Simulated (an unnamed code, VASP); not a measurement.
# La2Ta: VASP beside the unnamed code

```
CELL_PARAMETERS angstrom
2.28252 1.31781 5.05002
-2.28252 1.31781 5.05002
0.00000 -2.63563 5.05002
ATOMIC_POSITIONS crystal
La 0.26425 0.26425 0.26425
La 0.73575 0.73575 0.73575
Ta 0.00000 0.00000 0.00000
```

Alike in both runs: task relaxation of cell and atoms; functional PBE; k mesh 5 × 5 × 5; occupations gaussian, width 0.2 eV; no spin polarisation.

```csv
,VASP,unnamed code
version,VASP 6.6.1,unnamed code
potentials or method,"VASP PAW PBE potentials, release 64 (La, Ta_pv)","scalar-relativistic, plane waves, PAW"
plane-wave cutoff (eV),600,420
valence electrons in the cell,33,35
```

|  | VASP | unnamed code | unnamed code less VASP |
| --- | --- | --- | --- |
| gap on the k mesh at the Fermi level, each at its own relaxed structure (eV) | none | none | - |
| relaxed volume (Å³/atom) | 31.96 | 31.77 | -0.191 |
| relaxed length of the cell vector where the two differ most in proportion (Å) | 5.120 | 5.175 | +0.0552 |

A gap of «none» marks a metal or a gap that the smearing closes. VASP's potentials hold 33 valence electrons a cell and the unnamed code's 35, so a difference there can come from the potentials and not from the codes.

Neither program's run includes spin-orbit coupling.

How long it took:

- unnamed code: 23 s of wall time on 1 thread of an Arm Neoverse V1, started by `dft run input.yaml --threads 1 --pin off --max-ram 2560MiB --backend cpu --events-out ev --progress --plain --runs-dir out`.

Each time is that of a single run on a host shared with other jobs, which can slow it. The unnamed code's time covers its whole relaxation, of 6 steps. The unnamed code was a development build. These times show the scale of the cost.
